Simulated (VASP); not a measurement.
Input of a VASP 6.6.1 run:

Contents of INCAR:

```
SYSTEM = Si
PREC     = Accurate       ! precision mode
ENCUT    = 520            ! plane-wave cutoff, eV
EDIFF    = 1E-6           ! SCF threshold, eV
ISMEAR   = 0              ! smearing method
SIGMA    = 0.02           ! smearing width, eV
LREAL    = .False.        ! projectors in reciprocal space
LASPH    = .True.         ! aspherical terms in the spheres
NELM     = 60             ! most SCF steps
ALGO     = Normal         ! electronic algorithm
ISIF     = 2              ! what is computed and relaxed
LWAVE    = .False.        ! write WAVECAR
LCHARG   = .True.         ! write CHGCAR
GGA      = PE             ! functional
LELF     = .True.         ! ELF
LVHAR    = .True.       
NBANDS   = 16             ! bands
```

File KPOINTS:

```
regular mesh
0
Gamma
  12 12 6
  0 0 0
```

POSCAR

```
Si
1.0
    3.8512806395      0.0000000000      0.0000000000
   -1.9256403198      3.3353068709      0.0000000000
    0.0000000000      0.0000000000      6.3650227019
Si
4
Direct
    0.3333333333      0.6666666667      0.0629309399
    0.6666666667      0.3333333333      0.5629309399
    0.3333333333      0.6666666667      0.4370690601
    0.6666666667      0.3333333333      0.9370690601
```

Potentials or basis: VASP PAW PBE potentials, release 64 (Si).

The run is started by

```console
$ cat potpaw_PBE.64/Si/POTCAR > POTCAR
$ mpirun -np 1 vasp_std > vasp.out
```

Problem. What does it give for the band gap on the k mesh?

Solution. 0.45 eV (least direct gap 0.99 eV).

Problem. What does it give for the pressure?

Solution. -0.1 GPa.

A k mesh can miss the band edges.

Run time: the PBE single point behind this (4 atoms in its input) took 35 s of wall time on one MPI rank of Intel Xeon 6975P-C (Granite Rapids). The host was shared, so the time is rough.
